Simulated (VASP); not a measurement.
Input of a VASP 6.6.1 run:

The input POSCAR:

```
AgCl
1.0
    0.0000000000      2.9932645783      2.9932645783
    2.9932645783      0.0000000000      2.9932645783
    2.9932645783      2.9932645783      0.0000000000
Ag Cl
1 1
Direct
    0.0000000000      0.0000000000      0.0000000000
    0.2500000000      0.2500000000      0.2500000000
```

File INCAR.step1:

```
SYSTEM = AgCl
PREC = Accurate
ENCUT = 520
EDIFF = 1E-5
ISMEAR = 0
SIGMA = 0.01
LREAL = .FALSE.
LASPH = .TRUE.
NELM = 80
ALGO = Normal
ISIF = 2
LWAVE = .TRUE.
LCHARG = .FALSE.
GGA = PE
NBANDS = 16
```

Contents of INCAR.step2:

```
SYSTEM = AgCl
PREC = Accurate
ENCUT = 520
EDIFF = 1E-6
ISMEAR = 0
SIGMA = 0.01
LREAL = .FALSE.
LASPH = .TRUE.
NELM = 80
ALGO = Normal
ISIF = 2
LWAVE = .FALSE.
LCHARG = .FALSE.
GGA = PE
LHFCALC = .TRUE.
HFSCREEN = 0.2079
PRECFOCK = Normal
ISTART = 1
NBANDS = 16
```

Contents of KPOINTS:

```
Automatic mesh
0
G
  6 6 6
  0 0 0
```

Potentials or basis: VASP PAW PBE potentials, release 64 (Ag, Cl).

Command:

```console
$ cat potpaw_PBE.64/Ag/POTCAR potpaw_PBE.64/Cl/POTCAR > POTCAR
$ cp INCAR.step1 INCAR
$ mpirun -np 1 vasp_std > vasp.out
$ cp INCAR.step2 INCAR
$ mpirun -np 1 vasp_std > vasp.out
```

(1) Estimate the pressure.

(2) Estimate the band gap on the k mesh.

Answers

(1) 0.9 GPa.

(2) 2.70 eV.

Caveat: the structure was generated, so it needn't be the stable form of AgCl; the PAW data sets were made with another functional, which shifts forces and pressure a little.

Run time: the HSE06 single point behind this (2 atoms in its input) took 42 min (wall time) on one MPI rank of AMD EPYC 9755. The host was shared with other jobs, which can slow a run.
